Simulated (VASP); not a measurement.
Set up this calculation in VASP 6.6.1, as the native input.

```yaml
Task: single point
Functional: PBE
Dispersion: D3(BJ)
Potentials_or_basis: VASP PAW PBE potentials, release 64 (Cu, N)
Cutoff: 520 eV
k_mesh: 8 × 8 × 1
Occupations: gaussian, width 0.1 eV
Spin: no spin polarisation
Dipole_correction: yes
Further_INCAR_settings: ALGO = Normal; EDIFF = 1e-06; NBANDS = 68
```

The structure of Cu10N lies in POSCAR:

```
Cu10N
1.0
    3.5633715692      0.0000000000      0.0000000000
    0.0000000000      3.5633715692      0.0000000000
    0.0000000000      0.0000000000     26.1267431384
Cu N
10 1
Direct
    0.0000000000      0.5000000000      0.3253371442
    0.5000000000      0.0000000000      0.3253371442
    0.5000000000      0.5000000000      0.3935310931
    0.0000000000      0.0000000000      0.3935310931
    0.0000000000      0.5000000000      0.4627366049
    0.5000000000      0.0000000000      0.4627366049
    0.5000000000      0.5000000000      0.5311993616
    0.0000000000      0.0000000000      0.5318006572
    0.0000000000      0.5000000000      0.6053398623
    0.5000000000      0.0000000000      0.6053398623
    0.5000000000      0.5000000000      0.6155781547
```

The input as run:

INCAR

```
SYSTEM = Cu10N
PREC = Accurate
ENCUT = 520
EDIFF = 1E-6
ISMEAR = 0
SIGMA = 0.1
LREAL = .FALSE.
LASPH = .TRUE.
NELM = 80
ALGO = Normal
ISIF = 2
LWAVE = .FALSE.
LCHARG = .TRUE.
LDIPOL = .TRUE.
IDIPOL = 3
DIPOL = 0.5 0.5 0.477
GGA = PE
IVDW = 12
LELF = .TRUE.
LVHAR = .TRUE.
LVACPOTAV = .TRUE.
NBANDS = 68
```

KPOINTS

```
Automatic mesh
0
G
  8 8 1
  0 0 0
```

Potentials or basis: VASP PAW PBE potentials, release 64 (Cu, N).

Launch:

```bash
$ cat potpaw_PBE.64/Cu/POTCAR potpaw_PBE.64/N/POTCAR > POTCAR
$ mpirun -np 1 vasp_std > vasp.out
```

It gave:

The largest force is 0.093 eV/Å and the band gap on the k mesh is zero (an odd number of electrons rules out a gap without spin polarisation). The dispersion energy per atom is -0.432 eV.

Run time: 9.4 min on 1 thread of Intel(R) Xeon(R) 6975P-C (Granite Rapids), on a shared host, peak memory 0.54 GiB.
